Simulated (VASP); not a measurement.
# ZrO2 (Fm-3m) in VASP: single point with PBEsol

Aim: the single point of ZrO2 with PBEsol.

Everything below comes from runs of VASP 6.6.1. Logs are shortened: lines on timing, memory, paths and dates and some standing lists are left out, and cuts for length are marked.

### 1 The cell of the first run

Symmetry: Fm-3m, No. 225, cubic system. The conventional cell has a = 5.070 Å, b = 5.070 Å, c = 5.070 Å, α = 90.00°, β = 90.00°, γ = 90.00°. Zr (site symmetry m-3m) has 8 O at 2.20 Å within 2.9 Å. O (site symmetry -43m) has 4 Zr at 2.20 Å and 6 O at 2.54 Å within 2.9 Å.

### 2 Single point, PBEsol

INCAR

```
SYSTEM = ZrO2
PREC = Accurate
ENCUT = 600
EDIFF = 1E-6
ISMEAR = 0
SIGMA = 0.02
LREAL = .FALSE.
LASPH = .TRUE.
NELM = 120
ALGO = Normal
ISIF = 2
LWAVE = .FALSE.
LCHARG = .FALSE.
GGA = PS
NBANDS = 19
GGA_COMPAT = .FALSE.
```

KPOINTS

```
regular mesh
0
G
  6 6 6
  0 0 0
```

POSCAR

```
ZrO2
1.0
    0.0000000000      2.5350000000      2.5350000000
    2.5350000000      0.0000000000      2.5350000000
    2.5350000000      2.5350000000      0.0000000000
Zr O
1 2
Direct
    0.0000000000      0.0000000000      0.0000000000
    0.2500000000      0.2500000000      0.2500000000
    0.7500000000      0.7500000000      0.7500000000
```

Potentials or basis: VASP PAW PBE potentials, release 64 (Zr_sv, O).

The run is started by

```console
cat potpaw_PBE.64/Zr_sv/POTCAR potpaw_PBE.64/O/POTCAR > POTCAR
mpirun -np 1 vasp_std > vasp.out
```

OUTCAR:

```text
SYSTEM = ZrO2
   PREC = Accurate
   ENCUT = 600
   EDIFF = 1E-6
   ISMEAR = 0
   LREAL = .FALSE.
   LASPH = .TRUE.
   NELM = 120
   ISIF = 2
   GGA = PS

 ion  position               nearest neighbor table
   1  0.000  0.000  0.000-   3 2.20   3 2.20   3 2.20   2 2.20   3 2.20   2 2.20   2 2.20   2 2.20

   2  0.250  0.250  0.250-   1 2.20   1 2.20   1 2.20   1 2.20
   3  0.750  0.750  0.750-   1 2.20   1 2.20   1 2.20   1 2.20

  LATTYP: Found a face centered cubic cell.
 ALAT       =     5.0700000000

  Lattice vectors:

 A1 = (   0.0000000000,   2.5350000000,   2.5350000000)
 A2 = (   2.5350000000,   0.0000000000,   2.5350000000)
 A3 = (   2.5350000000,   2.5350000000,   0.0000000000)

Analysis of symmetry for initial positions (statically):
=====================================================================
 Subroutine PRICEL returns:
 Original cell was already a primitive cell.

 Routine SETGRP: Setting up the symmetry group for a
 face centered cubic supercell.

 Subroutine GETGRP returns: Found 48 space group operations
 (whereof 48 operations were pure point group operations)
 out of a pool of 48 trial point group operations.

The static configuration has the point symmetry O_h .

Analysis of symmetry for dynamics (positions and initial velocities):
=====================================================================
 Subroutine PRICEL returns:
 Original cell was already a primitive cell.

 Routine SETGRP: Setting up the symmetry group for a
 face centered cubic supercell.

 Subroutine GETGRP returns: Found 48 space group operations
 (whereof 48 operations were pure point group operations)
 out of a pool of 48 trial point group operations.

The dynamic configuration has the point symmetry O_h .

 Subroutine INISYM returns: Found 48 space group operations
 (whereof 48 operations are pure point group operations),
 and found     1 'primitive' translations

----------------------------------------------------------------------------------------

                                     Primitive cell

  volume of cell :      32.5810

  direct lattice vectors                    reciprocal lattice vectors
     0.000000000  2.535000000  2.535000000    -0.197238659  0.197238659  0.197238659
     2.535000000  0.000000000  2.535000000     0.197238659 -0.197238659  0.197238659
     2.535000000  2.535000000  0.000000000     0.197238659  0.197238659 -0.197238659

  length of vectors
     3.585031381  3.585031381  3.585031381     0.341627378  0.341627378  0.341627378

  position of ions in fractional coordinates (direct lattice)
     0.000000000  0.000000000  0.000000000
     0.250000000  0.250000000  0.250000000
     0.750000000  0.750000000  0.750000000

  ion indices of the primitive-cell ions
   primitive index   ion index
                 1           1
                 2           2
                 3           3

----------------------------------------------------------------------------------------

 KPOINTS: regular mesh

Automatic generation of k-mesh.
 Grid dimensions read from file:
 generate k-points for:    6    6    6

 Generating k-lattice:

  Cartesian coordinates                     Fractional coordinates (reciprocal lattice)
    -0.032873110  0.032873110  0.032873110     0.166666667  0.000000000  0.000000000
     0.032873110 -0.032873110  0.032873110     0.000000000  0.166666667  0.000000000
     0.032873110  0.032873110 -0.032873110     0.000000000  0.000000000  0.166666667

  Length of vectors
     0.056937896  0.056937896  0.056937896

  Shift w.r.t. Gamma in fractional coordinates (k-lattice)
     0.000000000  0.000000000  0.000000000

 Subroutine IBZKPT returns following result:
 ===========================================

 Found     16 irreducible k-points:

 Following reciprocal coordinates:
            Coordinates               Weight
  0.000000  0.000000  0.000000      1.000000
  0.166667  0.000000  0.000000      8.000000
  0.333333  0.000000  0.000000      8.000000
  0.500000  0.000000  0.000000      4.000000
  0.166667  0.166667  0.000000      6.000000
  0.333333  0.166667  0.000000     24.000000
[... 8 lines left out ...]
 -0.333333  0.333333  0.166667     24.000000
 -0.333333  0.500000  0.166667     12.000000
   k-points           NKPTS =     16   k-points in BZ     NKDIM =     16   number of bands    NBANDS=     19
   number of dos      NEDOS =    301   number of ions     NIONS =      3
   total plane-waves  NPLWV =  27000
   dimension x,y,z NGX =    30 NGY =   30 NGZ =   30
   dimension x,y,z NGXF=    60 NGYF=   60 NGZF=   60
   ions per type =               1   2
   NGX,Y,Z   is equivalent  to a cutoff of  13.91, 13.91, 13.91 a.u.
   NGXF,Y,Z  is equivalent  to a cutoff of  27.82, 27.82, 27.82 a.u.
 SYSTEM =  ZrO2
   PREC   = accura    normal or accurate (medium, high low for compatibility)
   ISTART =      0    job   : 0-new  1-cont  2-samecut
   ICHARG =      2    charge: 1-file 2-atom 10-const
   ISPIN  =      1    spin polarized calculation?
   LNONCOLLINEAR =      F non collinear calculations
   LSORBIT =      F    spin-orbit coupling
   LASPH  =      T    aspherical Exc in radial PAW
   ENCUT  =  600.0 eV  44.10 Ry    6.64 a.u.   7.16  7.16  7.16*2*pi/ulx,y,z
   NELM   =    120;   NELMIN=  2; NELMDL= -5     # of ELM steps
   EDIFF  = 0.1E-05   stopping-criterion for ELM
   LREAL  =      F    real-space projection
   EDIFFG = 0.1E-04   stopping-criterion for IOM
   NSW    =      0    number of steps for IOM
   IBRION =     -1    ionic relax: 0-MD 1-quasi-New 2-CG
   NFREE  =      0    steps in history (QN), initial steepest desc. (CG)
   ISIF   =      2    stress and relaxation
   ISYM   =      2    0-nonsym 1-usesym 2-fastsym
   POTIM  = 0.5000    time-step for ionic-motion
   TEBEG  =    0.0;   TEEND  =   0.0 temperature during run
   PSTRESS=    0.0 pullay stress
   NELECT =      24.0000    total number of electrons
   NUPDOWN=      -1.0000    fix difference up-down
   EMIN   =  10.00;   EMAX   =-10.00  energy-range for DOS
   EFERMI =   0.00;   METHOD = LEGACY
   ISMEAR =     0;   SIGMA  =   0.02  broadening in eV -4-tet -1-fermi 0-gaus
   EFERMI_NEDOS =   21; number of points for ismear=-14 and -15
   IALGO  =     38    algorithm
   IMIX   =      4    mixing-type and parameters
     AMIX     =   0.40;   BMIX     =  1.00
     AMIX_MAG =   1.60;   BMIX_MAG =  1.00
  volume/ion in A,a.u.               =      10.86        73.29
  Fermi-wavevector in a.u.,A,eV,Ry     =   1.478509  2.793977 29.742181  2.185989
  Thomas-Fermi vector in A             =   2.592781
   LORBIT       =      0    0 simple, 1 ext, 2 COOP (PROOUT), +10 PAW based schemes
   GGA     = PS    functional components
   LHFCALC =     F    Hartree Fock is set to
   AEXX    =    0.0000 exact exchange contribution
   IVDW    =     0    specifies the selected vdW correction
   LEPSILON=     F    determine dielectric tensor
   LRPA    =     F    only Hartree local field effects (RPA)
 non-spin polarized calculation
 Gauss-broadening in eV      SIGMA  =   0.02
  energy-cutoff  :      600.00
  volume of cell :       32.58
 maximum number of plane-waves:      1106
 NGX is ok and might be reduce to    30
   NGX = 15   NGY = 15   NGZ = 15

 number of electron      23.9999997 magnetization

 Free energy of the ion-electron system (eV)
  ---------------------------------------------------
  ext. energy  EPLUGINS =         0.00000000
  ---------------------------------------------------
  free energy    TOTEN  =       -29.92939925 eV

  energy without entropy =      -29.92939925  energy(sigma->0) =      -29.92939925

 E-fermi :   7.4169     XC(G=0): -12.1204

 val. band max:        7.2211108247   @ k =   0.5000   0.5000   0.0000
 cond. band min:      10.5352397603   @ k =   0.0000   0.0000   0.0000
 fundamental gap:      3.3141289357
 Fermi energy:         7.4168929903

 k-point     1 :       0.0000    0.0000    0.0000
  band No.  band energies     occupation
      1     -40.6729      2.00000
      2     -18.5361      2.00000
      3     -18.5361      2.00000
      4     -18.5361      2.00000
      5     -10.9749      2.00000
      6      -8.3200      2.00000
[... 11 lines left out ...]
     18      16.7668      0.00000
     19      21.4790      0.00000

 k-point     2 :       0.1667    0.0000    0.0000
  band No.  band energies     occupation
      1     -40.6602      2.00000
      2     -18.7401      2.00000
      3     -18.5553      2.00000
      4     -18.5553      2.00000
      5     -10.5910      2.00000
      6      -8.5869      2.00000
[... 11 lines left out ...]
     18      16.3778      0.00000
     19      20.9569      0.00000

 k-point     3 :       0.3333    0.0000    0.0000
  band No.  band energies     occupation
      1     -40.6346      2.00000
      2     -19.1068      2.00000
      3     -18.5930      2.00000
      4     -18.5930      2.00000
      5     -10.0355      2.00000
      6      -8.8186      2.00000
[... 11 lines left out ...]
     18      16.6047      0.00000
     19      20.4594      0.00000

 k-point     4 :       0.5000    0.0000    0.0000
  band No.  band energies     occupation
      1     -40.6218      2.00000
      2     -19.2741      2.00000
      3     -18.6117      2.00000
      4     -18.6117      2.00000
      5      -9.9885      2.00000
      6      -8.6597      2.00000
[... 231 lines left out ...]
     18      17.9456      0.00000
     19      21.9143      0.00000

 k-point    15 :      -0.3333    0.3333    0.1667
  band No.  band energies     occupation
      1     -40.6091      2.00000
      2     -19.1149      2.00000
      3     -18.9401      2.00000
      4     -18.6856      2.00000
      5      -9.3564      2.00000
      6      -9.0282      2.00000
[... 11 lines left out ...]
     18      18.5326      0.00000
     19      22.2494      0.00000

 k-point    16 :      -0.3333    0.5000    0.1667
  band No.  band energies     occupation
      1     -40.6049      2.00000
      2     -19.1901      2.00000
      3     -18.8874      2.00000
      4     -18.7281      2.00000
      5      -9.3633      2.00000
      6      -8.9387      2.00000
[... 11 lines left out ...]
     18      19.6957      0.00000
     19      22.0324      0.00000

------------------------ aborting loop because EDIFF is reached ----------------------------------------

  FORCE on cell =-STRESS in cart. coord.  units (eV):
  Direction    XX          YY          ZZ          XY          YZ          ZX
  --------------------------------------------------------------------------------------
  -------------------------------------------------------------------------------------
  Total       -0.1323285     -0.1323285     -0.1323285     -0.0000000      0.0000000      0.0000000
  in kB       -6.5072881     -6.5072881     -6.5072881     -0.0000000      0.0000000      0.0000000
  external PRESSURE =      -6.5072881 kB  Pullay stress =       0.0000000 kB

 VOLUME and BASIS-vectors are now :
 -----------------------------------------------------------------------------
  energy-cutoff  :      600.00
  volume of cell :       32.58
      direct lattice vectors                 reciprocal lattice vectors
     0.000000000  2.535000000  2.535000000    -0.197238659  0.197238659  0.197238659
     2.535000000  0.000000000  2.535000000     0.197238659 -0.197238659  0.197238659
     2.535000000  2.535000000  0.000000000     0.197238659  0.197238659 -0.197238659

 POSITION                                       TOTAL-FORCE (eV/Angst)
 -----------------------------------------------------------------------------------
      0.00000      0.00000      0.00000        -0.000000      0.000000     -0.000000
      1.26750      1.26750      1.26750         0.000000     -0.000000     -0.000000
      3.80250      3.80250      3.80250        -0.000000      0.000000      0.000000
 -----------------------------------------------------------------------------------
    total drift:                                0.000000     -0.000000      0.000000

  FREE ENERGIE OF THE ION-ELECTRON SYSTEM (eV)
  ---------------------------------------------------
  free  energy   TOTEN  =       -29.9293992538 eV

  energy  without entropy=      -29.9293992538  energy(sigma->0) =      -29.92939925
```

Wall time 15 s (1 thread of Intel Xeon Platinum 8259CL at 2.50GHz (Skylake/Cascade Lake), shared host); peak memory 0.17 GiB.

Results:

```
Free energy            : -29.9294 eV
Pressure               : -0.7 GPa
Band gap on the k mesh : 3.31 eV (least direct gap 3.75 eV)
```

Caveat: the PAW data sets were made with another functional, which shifts forces and pressure a little.
